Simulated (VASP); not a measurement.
Runs of VASP 6.6.1 on HfB. The structure is that of space group Fm-3m (No. 225), or close to it. The cells are those of the table. 

```csv
cell,gap on the mesh (eV),pressure (GPa)
"a = 3.233, b = 3.233, c = 4.917 Å, 4 atoms",none,15.9
"a = 3.386, b = 3.386, c = 4.790 Å, angles 90.0, 88.3, 90.0°, 4 atoms",none,0.3
"a = 3.335, b = 3.335, c = 4.831 Å, 4 atoms",none,(b)
"a = 3.335, b = 3.335, c = 4.807 Å, 4 atoms",none,(a)
"a = 3.284, b = 3.284, c = 4.827 Å, 4 atoms",none,11.7
```

Alike in all rows: task single point; level PBEsol; potentials or basis VASP PAW PBE potentials, release 64 (Hf_pv, B); no spin polarisation; k mesh 16 × 16 × 12; cutoff (eV) 520; smearing gaussian 0.1 eV.

Q: Estimate the missing entries.

A: (a) 5.6; (b) 4.6.

Caveats: the PAW data sets were made with another functional, which shifts forces and pressure a little; spin-orbit coupling is left out, which moves the levels of the heavy elements; the cell stands under pressure (at least some runs).

A k mesh can miss the band edges, and the runs leave out spin-orbit coupling on Hf.

A gap of «none» marks levels without a gap at the run's occupations.

Timing: 5 timed runs behind this (PBEsol single point; inputs of 4 atoms) needed 4.5 to 6.8 min of wall time each (median 6.4 min), on one MPI rank of Intel Xeon 6975P-C (Granite Rapids) or Intel Xeon 8259CL. Launch command: `mpirun -np 1 vasp_std > vasp.out`. The hosts were shared with other jobs, which can slow a run.
